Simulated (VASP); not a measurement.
# ZnS (P6_3mc) in VASP: notebook, part 2 of 2

VASP 6.6.1.

## Step 3: Single point, r2SCAN

Contents of POSCAR:

```
ZnS
1.0
    3.7693440331      0.0000000000      0.0000000000
   -1.8846720165      3.2643476883      0.0000000000
    0.0000000000      0.0000000000      6.1835277994
Zn S
2 2
Direct
    0.3333333333      0.6666666667      0.0004599336
    0.6666666667      0.3333333333      0.5004599336
    0.3333333333      0.6666666667      0.3745400664
    0.6666666667      0.3333333333      0.8745400664
```

Contents of INCAR.step1:

```
SYSTEM = ZnS
  PREC = Accurate
  ENCUT = 550
  ISMEAR = 0
  SIGMA = 0.01
  LREAL = .False.
  LASPH = .True.
  NELM = 120
  NBANDS = 26
  GGA = PE
  ALGO = Normal
  EDIFF = 1E-5
  LWAVE = .True.
  LCHARG = .False.
  GGA_COMPAT = .False.
```

Contents of INCAR.step2:

```
SYSTEM = ZnS
  PREC = Accurate
  ENCUT = 550
  EDIFF = 1E-6
  ISMEAR = 0
  SIGMA = 0.01
  LREAL = .False.
  LASPH = .True.
  NELM = 120
  ALGO = Normal
  ISIF = 2
  LWAVE = .False.
  LCHARG = .True.
  METAGGA = R2SCAN
  LMIXTAU = .True.
  LELF = .True.
  LVHAR = .True.
  NBANDS = 26
  ISTART = 1
  GGA_COMPAT = .False.
```

Contents of KPOINTS:

```
regular mesh
0
Gamma
  6 6 4
  0 0 0
```

Potentials or basis: VASP PAW PBE potentials, release 64 (Zn, S).

Launch:

```console
> cat potpaw_PBE.64/Zn/POTCAR potpaw_PBE.64/S/POTCAR > POTCAR
> cp INCAR.step1 INCAR
> mpirun -np 1 vasp_std > vasp.out
> cp INCAR.step2 INCAR
> mpirun -np 1 vasp_std > vasp.out
```

OUTCAR:

```text
SYSTEM = ZnS
   PREC = Accurate
   ENCUT = 550
   EDIFF = 1E-6
   ISMEAR = 0
   LREAL = .False.
   LASPH = .True.
   NELM = 120
   ISIF = 2
   METAGGA = R2SCAN
   ISTART = 1

 ion  position               nearest neighbor table
   1  0.333  0.667  0.000-   4 2.31   4 2.31   4 2.31   3 2.31
   2  0.667  0.333  0.500-   3 2.31   3 2.31   3 2.31   4 2.31
   3  0.333  0.667  0.375-   2 2.31   2 2.31   2 2.31   1 2.31
   4  0.667  0.333  0.875-   1 2.31   1 2.31   1 2.31   2 2.31

  LATTYP: Found a hexagonal cell.
 ALAT       =     3.7693440331
 C/A-ratio  =     1.6404784878

  Lattice vectors:

 A1 = (   3.7693440331,   0.0000000000,   0.0000000000)
 A2 = (  -1.8846720165,   3.2643476883,   0.0000000000)
 A3 = (   0.0000000000,   0.0000000000,   6.1835277994)

Analysis of symmetry for initial positions (statically):
=====================================================================
 Subroutine PRICEL returns:
 Original cell was already a primitive cell.

 Routine SETGRP: Setting up the symmetry group for a
 hexagonal supercell.

 Subroutine GETGRP returns: Found 12 space group operations
 (whereof  6 operations were pure point group operations)
 out of a pool of 24 trial point group operations.

[... 166 lines left out ...]

 val. band max:        2.2024507500   @ k =   0.0000   0.0000   0.0000
 cond. band min:       5.1324846379   @ k =   0.0000   0.0000   0.0000
 fundamental gap:      2.9300338879
 Fermi energy:         2.2900078738

 k-point     1 :       0.0000    0.0000    0.0000
  band No.  band energies     occupation
      1     -11.7702      2.00000
      2     -10.7519      2.00000
      3      -4.4601      2.00000
      4      -4.4418      2.00000
      5      -4.4418      2.00000
      6      -4.3451      2.00000
[... 598 lines left out ...]
     25      12.4642      0.00000
     26      12.4642      0.00000

------------------------ aborting loop because EDIFF is reached ----------------------------------------

  FORCE on cell =-STRESS in cart. coord.  units (eV):
  Direction    XX          YY          ZZ          XY          YZ          ZX
  --------------------------------------------------------------------------------------
  -------------------------------------------------------------------------------------
  Total        1.1727710      1.1727710      1.2185960      0.0000000      0.0000000      0.0000000
  in kB       24.6959258     24.6959258     25.6608971      0.0000000      0.0000000      0.0000000
  external PRESSURE =      25.0175829 kB  Pullay stress =       0.0000000 kB

 VOLUME and BASIS-vectors are now :
 -----------------------------------------------------------------------------
  energy-cutoff  :      550.00
  volume of cell :       76.08
      direct lattice vectors                 reciprocal lattice vectors
     3.769344033  0.000000000  0.000000000     0.265298150  0.153169959  0.000000000
    -1.884672016  3.264347688  0.000000000     0.000000000  0.306339917  0.000000000
     0.000000000  0.000000000  6.183527799     0.000000000  0.000000000  0.161719981

 POSITION                                       TOTAL-FORCE (eV/Angst)
 -----------------------------------------------------------------------------------
     -0.00000      2.17623      0.00284         0.000000      0.000000     -0.001175
      1.88467      1.08812      3.09461         0.000000      0.000000     -0.001175
     -0.00000      2.17623      2.31598         0.000000      0.000000      0.001175
      1.88467      1.08812      5.40774        -0.000000      0.000000      0.001175
 -----------------------------------------------------------------------------------
    total drift:                               -0.000000     -0.000000      0.000102

  FREE ENERGIE OF THE ION-ELECTRON SYSTEM (eV)
  ---------------------------------------------------
  free  energy   TOTEN  =       -37.7030525485 eV

  energy  without entropy=      -37.7030525485  energy(sigma->0) =      -37.70305255
```

OUTCAR.step1:

```text
SYSTEM = ZnS
   PREC = Accurate
   ENCUT = 550
   ISMEAR = 0
   LREAL = .False.
   LASPH = .True.
   NELM = 120
[... 834 lines left out ...]
      1.88467      1.08812      3.09461        -0.000000      0.000000      0.000691
     -0.00000      2.17623      2.31598         0.000000      0.000000     -0.000691
      1.88467      1.08812      5.40774        -0.000000     -0.000000     -0.000691
 -----------------------------------------------------------------------------------
    total drift:                               -0.000000     -0.000001      0.001848

  FREE ENERGIE OF THE ION-ELECTRON SYSTEM (eV)
  ---------------------------------------------------
  free  energy   TOTEN  =       -13.6203196037 eV

  energy  without entropy=      -13.6203196037  energy(sigma->0) =      -13.62031960
```

Run time: 2.6 min. Hardware: 1 thread of Intel Xeon (Emerald Rapids), shared host; peak memory 0.22 GiB.

Results:

| Item | Value |
| --- | --- |
| Free energy | -37.7031 eV |
| Pressure | 2.5 GPa |
| Band gap on the k mesh | 2.93 eV |

Levels at points of the mesh, in eV from the valence-band top:
| k point | band 16 | band 17 | band 18 | band 19 | band 20 | band 21 |
| --- | --- | --- | --- | --- | --- | --- |
| (0.00, 0.00, 0.00) | -0.09 | 0.00 | 0.00 | 2.93 | 3.67 | 6.77 |
| (0.50, 0.00, 0.00) | -2.42 | -1.82 | -0.96 | 4.01 | 4.85 | 5.42 |
| (0.00, 0.00, 0.50) | -0.51 | -0.51 | -0.51 | 4.20 | 4.20 | 7.24 |
| (0.50, 0.00, 0.50) | -1.76 | -1.74 | -1.74 | 3.96 | 3.96 | 5.64 |

Caveat: the PAW data sets were made with another functional, which shifts forces and pressure a little.

## Step 4: Single point, r2SCAN (strained cell)

POSCAR is that of step 3.

Contents of INCAR.step1:

```
PREC     = Accurate       # precision mode
ENCUT    = 550            # plane-wave cutoff, eV
ISMEAR   = 0              # smearing method
SIGMA    = 0.02           # smearing width, eV
LREAL    = F              # projectors in reciprocal space
LASPH    = T              # aspherical terms in the spheres
NELM     = 120            # most SCF steps
NBANDS   = 26             # bands
GGA      = PE             # functional
ALGO     = Normal         # electronic algorithm
EDIFF    = 1E-5           # SCF threshold, eV
LWAVE    = T              # write WAVECAR
LCHARG   = F              # write CHGCAR
GGA_COMPAT= F
```

Contents of INCAR.step2:

```
PREC     = Accurate       # precision mode
ENCUT    = 550            # plane-wave cutoff, eV
EDIFF    = 1E-6           # SCF threshold, eV
ISMEAR   = 0              # smearing method
SIGMA    = 0.02           # smearing width, eV
LREAL    = F              # projectors in reciprocal space
LASPH    = T              # aspherical terms in the spheres
NELM     = 120            # most SCF steps
ALGO     = Normal         # electronic algorithm
ISIF     = 2              # what is computed and relaxed
LWAVE    = F              # write WAVECAR
LCHARG   = T              # write CHGCAR
METAGGA  = R2SCAN         # meta-GGA
LMIXTAU  = T            
LELF     = T              # ELF
LVHAR    = T            
NBANDS   = 26             # bands
ISTART   = 1            
GGA_COMPAT= F
```

Contents of KPOINTS:

```
Automatic mesh
0
Gamma
  6 6 4
```

Potentials or basis: VASP PAW PBE potentials, release 64 (Zn, S).

Launch:

```console
> cat potpaw_PBE.64/Zn/POTCAR potpaw_PBE.64/S/POTCAR > POTCAR
> cp INCAR.step1 INCAR
> mpirun -np 1 vasp_std > vasp.out
> cp INCAR.step2 INCAR
> mpirun -np 1 vasp_std > vasp.out
```

OUTCAR:

```text
PREC = Accurate
   ENCUT = 550
   EDIFF = 1E-6
   ISMEAR = 0
   LREAL = F
   LASPH = T
   NELM = 120
   ISIF = 2
   METAGGA = R2SCAN
   ISTART = 1

 ion  position               nearest neighbor table
   1  0.333  0.667  0.000-   4 2.31   4 2.31   4 2.31   3 2.31
   2  0.667  0.333  0.500-   3 2.31   3 2.31   3 2.31   4 2.31
   3  0.333  0.667  0.375-   2 2.31   2 2.31   2 2.31   1 2.31
   4  0.667  0.333  0.875-   1 2.31   1 2.31   1 2.31   2 2.31

  LATTYP: Found a hexagonal cell.
 ALAT       =     3.7693440331
 C/A-ratio  =     1.6404784878

  Lattice vectors:

 A1 = (   3.7693440331,   0.0000000000,   0.0000000000)
 A2 = (  -1.8846720165,   3.2643476883,   0.0000000000)
 A3 = (   0.0000000000,   0.0000000000,   6.1835277994)

Analysis of symmetry for initial positions (statically):
=====================================================================
 Subroutine PRICEL returns:
 Original cell was already a primitive cell.

 Routine SETGRP: Setting up the symmetry group for a
 hexagonal supercell.
[... 166 lines left out ...]
  free energy    TOTEN  =       -37.70305255 eV

  energy without entropy =      -37.70305255  energy(sigma->0) =      -37.70305255

 E-fermi :   2.2900     XC(G=0): -10.4629

 val. band max:        2.2024507500   @ k =   0.0000   0.0000   0.0000
 cond. band min:       5.1324846379   @ k =   0.0000   0.0000   0.0000
 fundamental gap:      2.9300338879
 Fermi energy:         2.2900078738

 k-point     1 :       0.0000    0.0000    0.0000
  band No.  band energies     occupation
      1     -11.7702      2.00000
      2     -10.7519      2.00000
      3      -4.4601      2.00000
      4      -4.4418      2.00000
      5      -4.4418      2.00000
      6      -4.3451      2.00000
[... 598 lines left out ...]
     25      12.4642      0.00000
     26      12.4642      0.00000

------------------------ aborting loop because EDIFF is reached ----------------------------------------

  FORCE on cell =-STRESS in cart. coord.  units (eV):
  Direction    XX          YY          ZZ          XY          YZ          ZX
  --------------------------------------------------------------------------------------
  -------------------------------------------------------------------------------------
  Total        1.1727711      1.1727711      1.2185961      0.0000000      0.0000000      0.0000000
  in kB       24.6959261     24.6959261     25.6608976      0.0000000      0.0000000      0.0000000
  external PRESSURE =      25.0175833 kB  Pullay stress =       0.0000000 kB

 VOLUME and BASIS-vectors are now :
 -----------------------------------------------------------------------------
  energy-cutoff  :      550.00
  volume of cell :       76.08
      direct lattice vectors                 reciprocal lattice vectors
     3.769344033  0.000000000  0.000000000     0.265298150  0.153169959  0.000000000
    -1.884672016  3.264347688  0.000000000     0.000000000  0.306339917  0.000000000
     0.000000000  0.000000000  6.183527799     0.000000000  0.000000000  0.161719981

 POSITION                                       TOTAL-FORCE (eV/Angst)
 -----------------------------------------------------------------------------------
     -0.00000      2.17623      0.00284        -0.000000     -0.000000     -0.001175
      1.88467      1.08812      3.09461        -0.000000     -0.000000     -0.001175
     -0.00000      2.17623      2.31598        -0.000000      0.000000      0.001175
      1.88467      1.08812      5.40774         0.000000     -0.000000      0.001175
 -----------------------------------------------------------------------------------
    total drift:                               -0.000000     -0.000000      0.000102

  FREE ENERGIE OF THE ION-ELECTRON SYSTEM (eV)
  ---------------------------------------------------
  free  energy   TOTEN  =       -37.7030525484 eV

  energy  without entropy=      -37.7030525484  energy(sigma->0) =      -37.70305255
```

It took 2.9 min on 1 thread of Intel Xeon 8481C, shared host; peak memory 0.22 GiB.

Results:

* Free energy: -37.7031 eV
* Pressure: 2.5 GPa
* Band gap on the k mesh: 2.93 eV

Stress tensor (GPa, compression positive):
```
2.47 0.00 0.00
0.00 2.47 0.00
0.00 0.00 2.57
```

Caveat: the cell differs from its parent crystal (strained cell); the PAW data sets were made with another functional, which shifts forces and pressure a little.
